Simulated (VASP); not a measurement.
# CoCuBr3 (Pm-3m) in VASP: further runs

CoCuBr3 is run at these levels: PBE; tasks: relaxation of cell and atoms, single point.

Program: VASP 6.6.1. These are calculated values, not measurements. Logs are shortened: lines on timing, memory, paths and dates and some standing lists are left out, and cuts for length are marked.

### 1 The cell of the first run

It takes space group Pm-3m (No. 221, cubic). Conventional cell: a = 4.732 Å, b = 4.732 Å, c = 4.732 Å, α = 90.00°, β = 90.00°, γ = 90.00°. Co (site symmetry m-3m) has 12 Br at 3.35 Å and 8 Cu at 4.10 Å within 4.4 Å. Cu (site symmetry m-3m) has 6 Br at 2.37 Å within 3.1 Å. Within 3.1 Å of Br (site symmetry 4/mmm) lie 2 Cu at 2.37 Å.

### 2 Relaxation of cell and atoms, PBE, collinear spin, ferromagnetic start

Input file INCAR:

```
  PREC = Accurate
  ENCUT = 600
  EDIFF = 1E-6
  ISMEAR = 0
  SIGMA = 0.1
  LREAL = F
  LASPH = T
  NELM = 150
  ALGO = Normal
  ISIF = 3
  LWAVE = F
  LCHARG = F
  ISPIN = 2
  MAGMOM = 2.56 0 0 0 0
  LORBIT = 11
  LMAXMIX = 4
  GGA = PE
  IBRION = 2
  NSW = 90
  EDIFFG = -0.04
```

Input file KPOINTS:

```
regular mesh
0
Gamma
  4 4 4
```

Input file POSCAR:

```
CoCuBr3
1.0
    4.7317967199      0.0000000000      0.0000000000
    0.0000000000      4.7317967199      0.0000000000
    0.0000000000      0.0000000000      4.7317967199
Co Cu Br
1 1 3
Direct
    0.0000000000      0.0000000000      0.0000000000
    0.5000000000      0.5000000000      0.5000000000
    0.0000000000      0.5000000000      0.5000000000
    0.5000000000      0.0000000000      0.5000000000
    0.5000000000      0.5000000000      0.0000000000
```

Potentials or basis: VASP PAW PBE potentials, release 64 (Co, Cu, Br).

The run is started by

```
$ cat potpaw_PBE.64/Co/POTCAR potpaw_PBE.64/Cu/POTCAR potpaw_PBE.64/Br/POTCAR > POTCAR
$ mpirun -np 1 vasp_std > vasp.out
```

OUTCAR:

```text
PREC = Accurate
   ENCUT = 600
   EDIFF = 1E-6
   ISMEAR = 0
   LREAL = F
   LASPH = T
   NELM = 150
   ISIF = 3
   ISPIN = 2
   LORBIT = 11
   GGA = PE
   IBRION = 2
   NSW = 90
   EDIFFG = -0.04

 ion  position               nearest neighbor table
   1  0.000  0.000  0.000-
   2  0.500  0.500  0.500-   3 2.37   4 2.37   5 2.37   5 2.37   4 2.37   3 2.37
   3  0.000  0.500  0.500-   2 2.37   2 2.37
   4  0.500  0.000  0.500-   2 2.37   2 2.37
   5  0.500  0.500  0.000-   2 2.37   2 2.37

  LATTYP: Found a simple cubic cell.
 ALAT       =     4.7317967199

  Lattice vectors:

 A1 = (   4.7317967199,   0.0000000000,   0.0000000000)
 A2 = (   0.0000000000,   4.7317967199,   0.0000000000)
 A3 = (   0.0000000000,   0.0000000000,   4.7317967199)

Analysis of symmetry for initial positions (statically):
=====================================================================
 Subroutine PRICEL returns:
 Original cell was already a primitive cell.

 Routine SETGRP: Setting up the symmetry group for a
 simple cubic supercell.

 Subroutine GETGRP returns: Found 48 space group operations
 (whereof 48 operations were pure point group operations)
 out of a pool of 48 trial point group operations.

The static configuration has the point symmetry O_h .

Analysis of symmetry for dynamics (positions and initial velocities):
=====================================================================
 Subroutine PRICEL returns:
 Original cell was already a primitive cell.

 Routine SETGRP: Setting up the symmetry group for a
 simple cubic supercell.

 Subroutine GETGRP returns: Found 48 space group operations
 (whereof 48 operations were pure point group operations)
 out of a pool of 48 trial point group operations.

The dynamic configuration has the point symmetry O_h .

Analysis of structural, dynamic, and magnetic symmetry:
=====================================================================
 Subroutine PRICEL returns:
 Original cell was already a primitive cell.

 Routine SETGRP: Setting up the symmetry group for a
 simple cubic supercell.

 Subroutine GETGRP returns: Found 48 space group operations
 (whereof 48 operations were pure point group operations)
 out of a pool of 48 trial point group operations.

The overall configuration has the point symmetry O_h .

 Subroutine INISYM returns: Found 48 space group operations
 (whereof 48 operations are pure point group operations),
 and found     1 'primitive' translations

----------------------------------------------------------------------------------------

                                     Primitive cell

  volume of cell :     105.9445

  direct lattice vectors                    reciprocal lattice vectors
     4.731796720  0.000000000  0.000000000     0.211336213  0.000000000  0.000000000
     0.000000000  4.731796720  0.000000000     0.000000000  0.211336213  0.000000000
     0.000000000  0.000000000  4.731796720     0.000000000  0.000000000  0.211336213

  length of vectors
     4.731796720  4.731796720  4.731796720     0.211336213  0.211336213  0.211336213

  position of ions in fractional coordinates (direct lattice)
     0.000000000  0.000000000  0.000000000
     0.500000000  0.500000000  0.500000000
     0.000000000  0.500000000  0.500000000
     0.500000000  0.000000000  0.500000000
     0.500000000  0.500000000  0.000000000

  ion indices of the primitive-cell ions
   primitive index   ion index
                 1           1
                 2           2
                 3           3
                 4           4
                 5           5

----------------------------------------------------------------------------------------

 KPOINTS: regular mesh

Automatic generation of k-mesh.
 Grid dimensions read from file:
 generate k-points for:    4    4    4

 Generating k-lattice:

  Cartesian coordinates                     Fractional coordinates (reciprocal lattice)
     0.052834053  0.000000000  0.000000000     0.250000000  0.000000000  0.000000000
     0.000000000  0.052834053  0.000000000     0.000000000  0.250000000  0.000000000
     0.000000000  0.000000000  0.052834053     0.000000000  0.000000000  0.250000000

  Length of vectors
     0.052834053  0.052834053  0.052834053

  Shift w.r.t. Gamma in fractional coordinates (k-lattice)
     0.000000000  0.000000000  0.000000000

 Subroutine IBZKPT returns following result:
 ===========================================

 Found     10 irreducible k-points:

 Following reciprocal coordinates:
            Coordinates               Weight
  0.000000  0.000000  0.000000      1.000000
  0.250000  0.000000  0.000000      6.000000
  0.500000  0.000000  0.000000      3.000000
  0.250000  0.250000  0.000000     12.000000
  0.500000  0.250000  0.000000     12.000000
  0.500000  0.500000  0.000000      3.000000
  0.250000  0.250000  0.250000      8.000000
  0.500000  0.250000  0.250000     12.000000
  0.500000  0.500000  0.250000      6.000000
  0.500000  0.500000  0.500000      1.000000
   k-points           NKPTS =     10   k-points in BZ     NKDIM =     10   number of bands    NBANDS=     25
   number of dos      NEDOS =    301   number of ions     NIONS =      5
   total plane-waves  NPLWV =  64000
   dimension x,y,z NGX =    40 NGY =   40 NGZ =   40
   dimension x,y,z NGXF=    80 NGYF=   80 NGZF=   80
   ions per type =               1   1   3
   NGX,Y,Z   is equivalent  to a cutoff of  14.05, 14.05, 14.05 a.u.
   NGXF,Y,Z  is equivalent  to a cutoff of  28.11, 28.11, 28.11 a.u.
 SYSTEM =  unknown system
   PREC   = accura    normal or accurate (medium, high low for compatibility)
   ISTART =      0    job   : 0-new  1-cont  2-samecut
   ICHARG =      2    charge: 1-file 2-atom 10-const
   ISPIN  =      2    spin polarized calculation?
   LNONCOLLINEAR =      F non collinear calculations
   LSORBIT =      F    spin-orbit coupling
   LASPH  =      T    aspherical Exc in radial PAW
   ENCUT  =  600.0 eV  44.10 Ry    6.64 a.u.   9.45  9.45  9.45*2*pi/ulx,y,z
   NELM   =    150;   NELMIN=  2; NELMDL= -5     # of ELM steps
   EDIFF  = 0.1E-05   stopping-criterion for ELM
   LREAL  =      F    real-space projection
   EDIFFG = -.4E-01   stopping-criterion for IOM
   NSW    =     90    number of steps for IOM
   IBRION =      2    ionic relax: 0-MD 1-quasi-New 2-CG
   NFREE  =      1    steps in history (QN), initial steepest desc. (CG)
   ISIF   =      3    stress and relaxation
   ISYM   =      2    0-nonsym 1-usesym 2-fastsym
   POTIM  = 0.5000    time-step for ionic-motion
   TEBEG  =    0.0;   TEEND  =   0.0 temperature during run
   PSTRESS=    0.0 pullay stress
   NELECT =      41.0000    total number of electrons
   NUPDOWN=      -1.0000    fix difference up-down
   EMIN   =  10.00;   EMAX   =-10.00  energy-range for DOS
   EFERMI =   0.00;   METHOD = LEGACY
   ISMEAR =     0;   SIGMA  =   0.10  broadening in eV -4-tet -1-fermi 0-gaus
   EFERMI_NEDOS =   21; number of points for ismear=-14 and -15
   IALGO  =     38    algorithm
   IMIX   =      4    mixing-type and parameters
     AMIX     =   0.40;   BMIX     =  1.00
     AMIX_MAG =   1.60;   BMIX_MAG =  1.00
  volume/ion in A,a.u.               =      21.19       142.99
  Fermi-wavevector in a.u.,A,eV,Ry     =   1.193008  2.254458 19.364739  1.423268
  Thomas-Fermi vector in A             =   2.329033
   LORBIT       =     11    0 simple, 1 ext, 2 COOP (PROOUT), +10 PAW based schemes
   GGA     = PE    functional components
   LHFCALC =     F    Hartree Fock is set to
   AEXX    =    0.0000 exact exchange contribution
   IVDW    =     0    specifies the selected vdW correction
   LEPSILON=     F    determine dielectric tensor
   LRPA    =     F    only Hartree local field effects (RPA)
 conjugate gradient relaxation of ions
 spin polarized calculation
 Gauss-broadening in eV      SIGMA  =   0.10
  energy-cutoff  :      600.00
  volume of cell :      105.94
 maximum number of plane-waves:      3575
 NGX is ok and might be reduce to    40

--------------------------------------- Ionic step        1  -------------------------------------------

 number of electron      40.9999973 magnetization       2.4964538

 Free energy of the ion-electron system (eV)
  ---------------------------------------------------
  ext. energy  EPLUGINS =         0.00000000
  ---------------------------------------------------
  free energy    TOTEN  =       -12.90451204 eV

  energy without entropy =      -12.86212211  energy(sigma->0) =      -12.88331707

------------------------ aborting loop because EDIFF is reached ----------------------------------------

  FORCE on cell =-STRESS in cart. coord.  units (eV):
  Direction    XX          YY          ZZ          XY          YZ          ZX
  --------------------------------------------------------------------------------------
  -------------------------------------------------------------------------------------
  Total        6.9252664      6.9252664      6.9252664     -0.0000000      0.0000000     -0.0000000
  in kB      104.7294516    104.7294516    104.7294516     -0.0000000      0.0000000     -0.0000000
  external PRESSURE =     104.7294516 kB  Pullay stress =       0.0000000 kB
[... 65 lines left out ...]
  energy  without entropy=      -13.4281145941  energy(sigma->0) =      -13.45553426

--------------------------------------- Ionic step        3  -------------------------------------------

 number of electron      40.9999989 magnetization      -2.4947909

 Free energy of the ion-electron system (eV)
  ---------------------------------------------------
  ext. energy  EPLUGINS =         0.00000000
  ---------------------------------------------------
  free energy    TOTEN  =       -13.48498905 eV

  energy without entropy =      -13.43087057  energy(sigma->0) =      -13.45792981

 E-fermi :   2.3711     XC(G=0):  -9.0109

 val. band max:        2.3669215427   @ k =   0.5000   0.5000   0.0000
 cond. band min:       2.3781986177   @ k =   0.5000   0.2500   0.2500
 fundamental gap:      0.0112770751
 Fermi energy:         2.3710683690

 spin component 1

 k-point     1 :       0.0000    0.0000    0.0000
  band No.  band energies     occupation
      1     -12.9099      1.00000
      2     -11.8033      1.00000
      3     -11.8033      1.00000
      4      -2.0980      1.00000
      5      -2.0980      1.00000
      6      -2.0980      1.00000
[... 269 lines left out ...]
     24       7.9807      0.00000
     25       7.9807      0.00000
 Fermi energy:         2.3710683690

 spin component 2

 k-point     1 :       0.0000    0.0000    0.0000
  band No.  band energies     occupation
      1     -12.9395      1.00000
      2     -11.8356      1.00000
      3     -11.8356      1.00000
      4      -2.1227      1.00000
      5      -2.1227      1.00000
      6      -2.1227      1.00000
[... 301 lines left out ...]
  FREE ENERGIE OF THE ION-ELECTRON SYSTEM (eV)
  ---------------------------------------------------
  free  energy   TOTEN  =       -13.4849890531 eV

  energy  without entropy=      -13.4308705673  energy(sigma->0) =      -13.45792981

 reached required accuracy - stopping structural energy minimisation

 total charge

# of ion       s       p       d       tot
------------------------------------------
    1        0.137   0.043   7.242   7.422
    2        0.315   0.293   9.229   9.837
    3        1.621   3.206   0.024   4.850
    4        1.621   3.206   0.024   4.850
    5        1.621   3.206   0.024   4.850
--------------------------------------------------
tot          5.314   9.953  16.542  31.810

 magnetization (x)

# of ion       s       p       d       tot
------------------------------------------
    1       -0.023  -0.003  -2.244  -2.271
    2        0.000  -0.000  -0.024  -0.024
    3       -0.001  -0.029  -0.000  -0.031
    4       -0.001  -0.029  -0.000  -0.031
    5       -0.001  -0.029  -0.000  -0.031
--------------------------------------------------
tot         -0.027  -0.092  -2.269  -2.388
```

It took 3 min on 1 thread of Intel Xeon 6975P-C (Granite Rapids), shared host; peak memory 0.32 GiB.

What came out:

```yaml
Free_energy: -13.4850 eV
Relaxed_volume: 25.40 Å³/atom
Relaxed_cell: a = 5.026 Å, b = 5.026 Å, c = 5.026 Å, α = 90.00°, β = 90.00°, γ = 90.00°
Space_group_after_relaxing_to_0.1_Å: Pm-3m (No. 221)
Energy_gained_by_relaxing: 116.1 meV/atom
Ionic_steps: 3
Pressure_after_relaxing: 0.1 GPa
Net_moment: -2.49 μB per cell
Site_moments: Co -2.27; Cu -0.02; Br -0.03 μB
Valence_electrons_inside_the_program's_atomic_spheres: Co 7.42; Cu 9.84; Br 4.85
```

Step by step:
| step | energy change (eV) | largest force (eV/Å) | pressure (GPa) | volume (Å³) |
| --- | --- | --- | --- | --- |
| 1 | 0.0000 | 0.0000 | 10.47 | 105.94 |
| 2 | -0.5784 | 0.0000 | -0.42 | 128.63 |
| 3 | -0.5805 | 0.0000 | 0.05 | 126.99 |

Final structure:
```
CELL_PARAMETERS angstrom
5.02644 0.00000 0.00000
0.00000 5.02644 0.00000
0.00000 0.00000 5.02644
ATOMIC_POSITIONS crystal
Co 0.00000 0.00000 0.00000
Cu 0.50000 0.50000 0.50000
Br 0.00000 0.50000 0.50000
Br 0.50000 0.00000 0.50000
Br 0.50000 0.50000 0.00000
```

Levels at points of the mesh, in eV from the Fermi level:
Spin up:
```
           k point  band 16  band 17  band 18  band 19  band 20  band 21  band 22  band 23
(0.00, 0.00, 0.00)    -1.39    -1.39    -0.93    -0.93    -0.19    -0.03    -0.03    -0.03
(0.50, 0.00, 0.00)    -1.33    -1.23    -0.87    -0.63    -0.03     0.20     0.20     1.79
(0.50, 0.50, 0.00)    -1.12    -0.83    -0.50     0.00     0.21     0.21     0.77     1.72
(0.50, 0.50, 0.50)    -0.77    -0.77    -0.02    -0.02    -0.02     0.09     0.79     0.79
```
Spin down:
```
           k point  band 18  band 19  band 20  band 21  band 22  band 23  band 24  band 25
(0.00, 0.00, 0.00)    -1.83    -1.83    -1.43    -1.43    -1.43    -0.71     1.63     6.36
(0.50, 0.00, 0.00)    -1.42    -1.42    -1.36    -1.36    -1.26     1.24     3.35     4.95
(0.50, 0.50, 0.00)    -1.66    -1.24    -1.24    -0.75     0.73     1.12     4.27     5.13
(0.50, 0.50, 0.50)    -0.81    -0.81    -0.81    -0.49     0.75     0.75     5.57     5.57
```

Caveat: the volume moved by over 15 % at a fixed basis, so the end points are rough; semilocal functionals often make such compounds metallic where correlation or magnetic order opens a gap, which also shifts bond lengths.

### 3 Single point, PBE, collinear spin, ferromagnetic start

This run uses another cell than the first one, of 25.27 Å³/atom.

Input file INCAR:

```
PREC     = Accurate       # precision mode
ENCUT    = 520            # plane-wave cutoff, eV
EDIFF    = 1E-6           # SCF threshold, eV
ISMEAR   = 0              # smearing method
SIGMA    = 0.1            # smearing width, eV
LREAL    = False          # projectors in reciprocal space
LASPH    = True           # aspherical terms in the spheres
NELM     = 150            # most SCF steps
ALGO     = Normal         # electronic algorithm
ISIF     = 2              # what is computed and relaxed
LWAVE    = False          # write WAVECAR
LCHARG   = True           # write CHGCAR
ISPIN    = 2              # spin polarisation
MAGMOM   = 2.59 0 0 0 0   # initial moments
LORBIT   = 11             # projections on sites
LMAXMIX  = 4              # l up to which the mixer works
GGA      = PE             # functional
LELF     = True           # ELF
LVHAR    = True         
NBANDS   = 32             # bands
```

Input file KPOINTS:

```
Automatic mesh
0
Gamma
  8 8 8
```

POSCAR: that of step 2 with these lines changed.

```diff
@@ -2,5 +2,5 @@
 1.0
-    4.7317967199      0.0000000000      0.0000000000
-    0.0000000000      4.7317967199      0.0000000000
-    0.0000000000      0.0000000000      4.7317967199
+    5.0181779657      0.0000000000      0.0000000000
+    0.0000000000      5.0181779657      0.0000000000
+    0.0000000000      0.0000000000      5.0181779657
 Co Cu Br
```

Potentials or basis: VASP PAW PBE potentials, release 64 (Co, Cu, Br).

The run is started by

```
$ cat potpaw_PBE.64/Co/POTCAR potpaw_PBE.64/Cu/POTCAR potpaw_PBE.64/Br/POTCAR > POTCAR
$ mpirun -np 1 vasp_std > vasp.out
```

OUTCAR:

```text
PREC = Accurate
   ENCUT = 520
   EDIFF = 1E-6
   ISMEAR = 0
   LREAL = False
   LASPH = True
   NELM = 150
   ISIF = 2
   ISPIN = 2
   LORBIT = 11
   GGA = PE

 ion  position               nearest neighbor table
   1  0.000  0.000  0.000-
   2  0.500  0.500  0.500-   3 2.51   4 2.51   5 2.51   5 2.51   4 2.51   3 2.51
   3  0.000  0.500  0.500-   2 2.51   2 2.51
   4  0.500  0.000  0.500-   2 2.51   2 2.51
   5  0.500  0.500  0.000-   2 2.51   2 2.51

  LATTYP: Found a simple cubic cell.
 ALAT       =     5.0181779657
[... 1913 lines left out ...]
     0.000000000  5.018177966  0.000000000     0.000000000  0.199275515  0.000000000
     0.000000000  0.000000000  5.018177966     0.000000000  0.000000000  0.199275515

 POSITION                                       TOTAL-FORCE (eV/Angst)
 -----------------------------------------------------------------------------------
      0.00000      0.00000      0.00000         0.000000      0.000000      0.000000
      2.50909      2.50909      2.50909         0.000000      0.000000      0.000000
      0.00000      2.50909      2.50909         0.000000      0.000000      0.000000
      2.50909      0.00000      2.50909         0.000000      0.000000      0.000000
      2.50909      2.50909      0.00000         0.000000      0.000000      0.000000
 -----------------------------------------------------------------------------------
    total drift:                               -0.000000      0.000000     -0.000000

  FREE ENERGIE OF THE ION-ELECTRON SYSTEM (eV)
  ---------------------------------------------------
  free  energy   TOTEN  =       -13.5256560307 eV

  energy  without entropy=      -13.4762942233  energy(sigma->0) =      -13.50097513

 total charge

# of ion       s       p       d       tot
------------------------------------------
    1        0.152   0.043   7.238   7.433
    2        0.324   0.296   9.216   9.836
    3        1.621   3.203   0.024   4.849
    4        1.621   3.203   0.024   4.849
    5        1.621   3.203   0.024   4.849
--------------------------------------------------
tot          5.338   9.949  16.528  31.815

 magnetization (x)

# of ion       s       p       d       tot
------------------------------------------
    1        0.049   0.004   2.240   2.293
    2        0.001  -0.000   0.001   0.001
    3        0.001   0.020   0.000   0.022
    4        0.001   0.020   0.000   0.022
    5        0.001   0.020   0.000   0.022
--------------------------------------------------
tot          0.053   0.064   2.242   2.359
```

stdout:

```text
POSCAR found type information on POSCAR CoCuBr
 POSCAR found :  3 types and       5 ions
 scaLAPACK will be used
 LDA part: xc-table for (Slater+PW92), standard interpolation
 POSCAR, INCAR and KPOINTS ok, starting setup
 FFT: planning ... GRIDC
 FFT: planning ... GRID_SOFT
 FFT: planning ... GRID
 WAVECAR not read
 entering main loop
```

Wall time 4.9 min (1 thread of Intel Xeon 6975P-C (Granite Rapids), shared host); peak memory 0.43 GiB.

Results:

| Property | Result |
| --- | --- |
| Free energy | -13.5257 eV |
| Pressure | 0.0 GPa |
| Net moment | 2.50 μB per cell |
| Site moments | Co +2.29; Cu +0.00; Br +0.02 μB |
| Valence electrons inside the program's atomic spheres | Co 7.43; Cu 9.84; Br 4.85 |

Caveat: semilocal functionals often make such compounds metallic where correlation or magnetic order opens a gap, which also shifts bond lengths.
